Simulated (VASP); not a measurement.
Wanted: the native input for a VASP 6.6.1 run.

| Property | Result |
| --- | --- |
| Task | single point |
| Functional | PBEsol |
| Potentials or basis | VASP PAW PBE potentials, release 64 (Co, W_sv) |
| Cutoff | 520 eV |
| k mesh | 12 × 12 × 6 |
| Occupations | gaussian, width 0.15 eV |
| Spin | no spin polarisation |
| Dipole correction | no |
| Further INCAR settings | ALGO = Fast; EDIFF = 1e-06; NBANDS = 61 |

The structure of CoW3 lies in POSCAR:

```
CoW3
1.0
    3.8582449768      0.0000000000      0.0000000000
    0.0000000000      3.8582449768      0.0000000000
    0.0000000000      0.0000000000      7.7164899537
Co W
2 6
Direct
    0.0000000000      0.0000000000      0.5000000000
    0.0000000000      0.0000000000      0.0000000000
    0.0000000000      0.5777555603      0.2500000000
    0.0000000000      0.4222444397      0.7500000000
    0.5000000000      0.0725928305      0.2500000000
    0.5000000000     -0.0725928305      0.7500000000
    0.5000000000      0.5000000000      0.5000000000
    0.5000000000      0.5000000000      0.0000000000
```

This cell differs from its parent crystal: atoms displaced along a vibrational mode.

The input as run:

INCAR

```
PREC = Accurate ; ENCUT = 520
EDIFF = 1E-6 ; ISMEAR = 0
SIGMA = 0.15 ; LREAL = F
LASPH = T ; NELM = 60
ALGO = Fast ; ISIF = 2
LWAVE = F ; LCHARG = T
GGA = PS ; LELF = T
LVHAR = T ; NBANDS = 61
```

KPOINTS

```
Automatic mesh
0
Gamma
  12 12 6
```

Potentials or basis: VASP PAW PBE potentials, release 64 (Co, W_sv).

Launch:

```bash
$ cat potpaw_PBE.64/Co/POTCAR potpaw_PBE.64/W_sv/POTCAR > POTCAR
$ mpirun -np 1 vasp_std > vasp.out
```

Results of the run:

| Property | Result |
| --- | --- |
| Pressure | 5.3 GPa |
| Largest force | 1.894 eV/Å |
| Band gap on the k mesh | zero (bands 51 and 52 overlap by 1.51 eV) |

Caveat: the cell differs from its parent crystal (atoms displaced along a vibrational mode); the cell stands under pressure; the PAW data sets were made with another functional, which shifts forces and pressure a little; spin-orbit coupling is left out, which moves the levels of the heavy elements; the run has no spin polarisation.

Wall time 72 min on 1 thread of Oxide Virtual Turin-like Processor (shared host), peak memory 0.94 GiB.
